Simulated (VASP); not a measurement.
# ScBi in VASP: single point with PBE

Aim: the single point of ScBi with PBE.

All numbers are computed with VASP 6.6.1; they aren't measurements. Logs are shortened: lines on timing, memory, paths and dates and some standing lists are left out, and cuts for length are marked.

### 1 The cell of the first run

The cell holds a slab with vacuum, 2 atoms: a = 4.867 Å, b = 4.867 Å, c = 24.600 Å, α = 90.00°, β = 90.00°, γ = 120.00°.

### 2 Single point, PBE

File INCAR:

```
PREC = Accurate
ENCUT = 400
EDIFF = 1E-6
ISMEAR = 0
SIGMA = 0.01
LREAL = False
LASPH = True
NELM = 120
ALGO = Normal
ISIF = 2
LWAVE = False
LCHARG = False
LDIPOL = True
IDIPOL = 3
DIPOL = 0.5 0.5 0.333
GGA = PE
NBANDS = 20
GGA_COMPAT = False
NELMDL = -8
```

File KPOINTS:

```
regular mesh
0
Gamma
  6 6 1
```

File POSCAR:

```
ScBi
1.0
    4.8668867684      0.0000000000      0.0000000000
   -2.4334433842      4.2148475788      0.0000000000
    0.0000000000      0.0000000000     24.6000000000
Sc Bi
1 1
Direct
    0.3333333333      0.6666666667      0.3333333333
    0.6666666667      0.3333333333      0.3333333333
```

Potentials or basis: VASP PAW PBE potentials, release 64 (Sc_sv, Bi_d).

Launch:

```
cat potpaw_PBE.64/Sc_sv/POTCAR potpaw_PBE.64/Bi_d/POTCAR > POTCAR
mpirun -np 1 vasp_std > vasp.out
```

OUTCAR:

```text
PREC = Accurate
   ENCUT = 400
   EDIFF = 1E-6
   ISMEAR = 0
   LREAL = False
   LASPH = True
   NELM = 120
   ISIF = 2
   GGA = PE
   NELMDL = -8

 ion  position               nearest neighbor table
   1  0.333  0.667  0.333-   2 2.81   2 2.81   2 2.81
   2  0.667  0.333  0.333-   1 2.81   1 2.81   1 2.81

  LATTYP: Found a hexagonal cell.
 ALAT       =     4.8668867684
 C/A-ratio  =     5.0545659208

  Lattice vectors:

 A1 = (   4.8668867684,   0.0000000000,   0.0000000000)
 A2 = (  -2.4334433842,   4.2148475788,   0.0000000000)
 A3 = (   0.0000000000,   0.0000000000,  24.6000000000)

Analysis of symmetry for initial positions (statically):
=====================================================================
 Subroutine PRICEL returns:
 Original cell was already a primitive cell.

 Routine SETGRP: Setting up the symmetry group for a
 hexagonal supercell.

 Subroutine GETGRP returns: Found 12 space group operations
 (whereof  6 operations were pure point group operations)
 out of a pool of 24 trial point group operations.

The static configuration has the point symmetry C_3v.
 The point group associated with its full space group is D_3h.

Analysis of symmetry for dynamics (positions and initial velocities):
=====================================================================
 Subroutine PRICEL returns:
 Original cell was already a primitive cell.

 Routine SETGRP: Setting up the symmetry group for a
 hexagonal supercell.

 Subroutine GETGRP returns: Found 12 space group operations
 (whereof  6 operations were pure point group operations)
 out of a pool of 24 trial point group operations.

The dynamic configuration has the point symmetry C_3v.
 The point group associated with its full space group is D_3h.

 Subroutine INISYM returns: Found 12 space group operations
 (whereof  6 operations are pure point group operations),
 and found     1 'primitive' translations

----------------------------------------------------------------------------------------

                                     Primitive cell

  volume of cell :     504.6244

  direct lattice vectors                    reciprocal lattice vectors
     4.866886768  0.000000000  0.000000000     0.205470159  0.118628252  0.000000000
    -2.433443384  4.214847579  0.000000000     0.000000000  0.237256504  0.000000000
     0.000000000  0.000000000 24.600000000     0.000000000  0.000000000  0.040650407

  length of vectors
     4.866886768  4.866886768 24.600000000     0.237256504  0.237256504  0.040650407

  position of ions in fractional coordinates (direct lattice)
     0.333333333  0.666666667  0.333333333
     0.666666667  0.333333333  0.333333333

  ion indices of the primitive-cell ions
   primitive index   ion index
                 1           1
                 2           2

----------------------------------------------------------------------------------------

 KPOINTS: regular mesh

Automatic generation of k-mesh.
 Grid dimensions read from file:
 generate k-points for:    6    6    1

 Generating k-lattice:

  Cartesian coordinates                     Fractional coordinates (reciprocal lattice)
     0.034245027  0.019771375  0.000000000     0.166666667  0.000000000  0.000000000
     0.000000000  0.039542751  0.000000000     0.000000000  0.166666667  0.000000000
     0.000000000  0.000000000  0.040650407     0.000000000  0.000000000  1.000000000

  Length of vectors
     0.039542751  0.039542751  0.040650407

  Shift w.r.t. Gamma in fractional coordinates (k-lattice)
     0.000000000  0.000000000  0.000000000

 Subroutine IBZKPT returns following result:
 ===========================================

 Found      7 irreducible k-points:

 Following reciprocal coordinates:
            Coordinates               Weight
  0.000000  0.000000  0.000000      1.000000
  0.166667  0.000000  0.000000      6.000000
  0.333333  0.000000  0.000000      6.000000
  0.500000  0.000000  0.000000      3.000000
  0.166667  0.166667  0.000000      6.000000
  0.333333  0.166667  0.000000     12.000000
  0.333333  0.333333  0.000000      2.000000
   k-points           NKPTS =      7   k-points in BZ     NKDIM =      7   number of bands    NBANDS=     20
   number of dos      NEDOS =    301   number of ions     NIONS =      2
   total plane-waves  NPLWV = 163840
   dimension x,y,z NGX =    32 NGY =   32 NGZ =  160
   dimension x,y,z NGXF=    64 NGYF=   64 NGZF=  320
   ions per type =               1   1
   NGX,Y,Z   is equivalent  to a cutoff of  10.93, 10.93, 10.81 a.u.
   NGXF,Y,Z  is equivalent  to a cutoff of  21.86, 21.86, 21.63 a.u.
 SYSTEM =  unknown system
   PREC   = accura    normal or accurate (medium, high low for compatibility)
   ISTART =      0    job   : 0-new  1-cont  2-samecut
   ICHARG =      2    charge: 1-file 2-atom 10-const
   ISPIN  =      1    spin polarized calculation?
   LNONCOLLINEAR =      F non collinear calculations
   LSORBIT =      F    spin-orbit coupling
   LASPH  =      T    aspherical Exc in radial PAW
   ENCUT  =  400.0 eV  29.40 Ry    5.42 a.u.   7.94  7.94 40.12*2*pi/ulx,y,z
   NELM   =    120;   NELMIN=  2; NELMDL= -8     # of ELM steps
   EDIFF  = 0.1E-05   stopping-criterion for ELM
   LREAL  =      F    real-space projection
   EDIFFG = 0.1E-04   stopping-criterion for IOM
   NSW    =      0    number of steps for IOM
   IBRION =     -1    ionic relax: 0-MD 1-quasi-New 2-CG
   NFREE  =      0    steps in history (QN), initial steepest desc. (CG)
   ISIF   =      2    stress and relaxation
   ISYM   =      2    0-nonsym 1-usesym 2-fastsym
   POTIM  = 0.5000    time-step for ionic-motion
   TEBEG  =    0.0;   TEEND  =   0.0 temperature during run
   PSTRESS=    0.0 pullay stress
   NELECT =      26.0000    total number of electrons
   NUPDOWN=      -1.0000    fix difference up-down
   EMIN   =  10.00;   EMAX   =-10.00  energy-range for DOS
   EFERMI =   0.00;   METHOD = LEGACY
   ISMEAR =     0;   SIGMA  =   0.01  broadening in eV -4-tet -1-fermi 0-gaus
   EFERMI_NEDOS =   21; number of points for ismear=-14 and -15
   IALGO  =     38    algorithm
   IMIX   =      4    mixing-type and parameters
     AMIX     =   0.40;   BMIX     =  1.00
     AMIX_MAG =   1.60;   BMIX_MAG =  1.00
  volume/ion in A,a.u.               =     252.31      1702.69
  Fermi-wavevector in a.u.,A,eV,Ry     =   0.609177  1.151177  5.049069  0.371096
  Thomas-Fermi vector in A             =   1.664277
   LORBIT       =      0    0 simple, 1 ext, 2 COOP (PROOUT), +10 PAW based schemes
   GGA     = PE    functional components
   LHFCALC =     F    Hartree Fock is set to
   AEXX    =    0.0000 exact exchange contribution
   IVDW    =     0    specifies the selected vdW correction
   LEPSILON=     F    determine dielectric tensor
   LRPA    =     F    only Hartree local field effects (RPA)
 non-spin polarized calculation
 Gauss-broadening in eV      SIGMA  =   0.01
  energy-cutoff  :      400.00
  volume of cell :      504.62
 maximum number of plane-waves:      9210
 NGX is ok and might be reduce to    32
   NGX = 15   NGY = 15   NGZ = 81

 dipolmoment           0.000000      0.000000     -0.000002 electrons x Angstroem

 number of electron      25.9999992 magnetization

 dipolmoment           0.000000      0.000000      0.000001 electrons x Angstroem

 Free energy of the ion-electron system (eV)
  ---------------------------------------------------
  ext. energy  EPLUGINS =         0.00000000
  ---------------------------------------------------
  free energy    TOTEN  =        -9.51567772 eV

  energy without entropy =       -9.51567772  energy(sigma->0) =       -9.51567772

 E-fermi :  -3.6407     XC(G=0):  -1.7508

 val. band max:       -3.7369580583   @ k =   0.5000   0.0000   0.0000
 cond. band min:      -2.2474046285   @ k =   0.0000   0.0000   0.0000
 fundamental gap:      1.4895534298
 Fermi energy:        -3.6406756277

 k-point     1 :       0.0000    0.0000    0.0000
  band No.  band energies     occupation
      1     -53.5056      2.00000
      2     -32.3587      2.00000
      3     -32.0304      2.00000
      4     -32.0304      2.00000
      5     -24.5249      2.00000
      6     -24.4919      2.00000
[... 12 lines left out ...]
     19       0.7628      0.00000
     20       0.8560      0.00000

 k-point     2 :       0.1667    0.0000    0.0000
  band No.  band energies     occupation
      1     -53.5056      2.00000
      2     -32.3588      2.00000
      3     -32.0311      2.00000
      4     -32.0297      2.00000
      5     -24.5236      2.00000
      6     -24.4923      2.00000
[... 12 lines left out ...]
     19       0.4068      0.00000
     20       1.0329      0.00000

 k-point     3 :       0.3333    0.0000    0.0000
  band No.  band energies     occupation
      1     -53.5055      2.00000
      2     -32.3589      2.00000
      3     -32.0325      2.00000
      4     -32.0282      2.00000
      5     -24.5198      2.00000
      6     -24.5033      2.00000
[... 12 lines left out ...]
     19       0.9601      0.00000
     20       1.0603      0.00000

 k-point     4 :       0.5000    0.0000    0.0000
  band No.  band energies     occupation
      1     -53.5054      2.00000
      2     -32.3590      2.00000
      3     -32.0331      2.00000
      4     -32.0275      2.00000
      5     -24.5149      2.00000
      6     -24.5119      2.00000
[... 12 lines left out ...]
     19       0.6491      0.00000
     20       1.4120      0.00000

 k-point     5 :       0.1667    0.1667    0.0000
  band No.  band energies     occupation
      1     -53.5055      2.00000
      2     -32.3589      2.00000
      3     -32.0321      2.00000
      4     -32.0286      2.00000
      5     -24.5210      2.00000
      6     -24.4994      2.00000
[... 12 lines left out ...]
     19       0.9233      0.00000
     20       1.1702      0.00000

 k-point     6 :       0.3333    0.1667    0.0000
  band No.  band energies     occupation
      1     -53.5054      2.00000
      2     -32.3590      2.00000
      3     -32.0330      2.00000
      4     -32.0276      2.00000
      5     -24.5163      2.00000
      6     -24.5081      2.00000
[... 12 lines left out ...]
     19       0.7305      0.00000
     20       1.7233      0.00000

 k-point     7 :       0.3333    0.3333    0.0000
  band No.  band energies     occupation
      1     -53.5054      2.00000
      2     -32.3590      2.00000
      3     -32.0332      2.00000
      4     -32.0273      2.00000
      5     -24.5130      2.00000
      6     -24.5085      2.00000
[... 12 lines left out ...]
     19       0.4491      0.00000
     20       2.3186      0.00000

------------------------ aborting loop because EDIFF is reached ----------------------------------------

 vacuum level on the upper side and lower side of the slab       (xc-potential included)        -0.005        -0.005

  FORCE on cell =-STRESS in cart. coord.  units (eV):
  Direction    XX          YY          ZZ          XY          YZ          ZX
  --------------------------------------------------------------------------------------
  -------------------------------------------------------------------------------------
  Total        0.4161192      0.4161192     -0.0439225      0.0000000      0.0000000      0.0000000
  in kB        1.3211744      1.3211744     -0.1394533      0.0000000      0.0000000      0.0000000
  external PRESSURE =       0.8342985 kB  Pullay stress =       0.0000000 kB

 VOLUME and BASIS-vectors are now :
 -----------------------------------------------------------------------------
  energy-cutoff  :      400.00
  volume of cell :      504.62
      direct lattice vectors                 reciprocal lattice vectors
     4.866886768  0.000000000  0.000000000     0.205470159  0.118628252  0.000000000
    -2.433443384  4.214847579  0.000000000     0.000000000  0.237256504  0.000000000
     0.000000000  0.000000000 24.600000000     0.000000000  0.000000000  0.040650407

 POSITION                                       TOTAL-FORCE (eV/Angst)
 -----------------------------------------------------------------------------------
     -0.00000      2.80990      8.20000         0.000000      0.000000      0.000000
      2.43344      1.40495      8.20000        -0.000000     -0.000000     -0.000000
 -----------------------------------------------------------------------------------
    total drift:                                0.000001     -0.000001     -0.000226

  FREE ENERGIE OF THE ION-ELECTRON SYSTEM (eV)
  ---------------------------------------------------
  free  energy   TOTEN  =        -9.5156777239 eV

  energy  without entropy=       -9.5156777239  energy(sigma->0) =       -9.51567772

 vacuum level on the upper side and lower side of the slab         1.116         1.116
```

Run time: 65 s. Hardware: 1 thread of Intel Xeon (Emerald Rapids), shared host; peak memory 0.42 GiB.

Results:

| Quantity | Value |
| --- | --- |
| Free energy | -9.5157 eV |
| Band gap on the k mesh | 1.49 eV (least direct gap 1.58 eV) |

Levels at points of the mesh, in eV from the valence-band top:
```tsv
k point	band 9	band 10	band 11	band 12	band 13	band 14	band 15	band 16	band 17	band 18
(0.00, 0.00, 0.00)	-20.75	-9.32	-0.64	-0.64	-0.20	1.49	1.80	1.80	3.22	4.50
(0.50, 0.00, 0.00)	-20.75	-8.97	-1.74	-0.11	0.00	1.73	1.75	1.79	2.49	2.70
```

Caveat: spin-orbit coupling is left out, which moves the levels of the heavy elements.
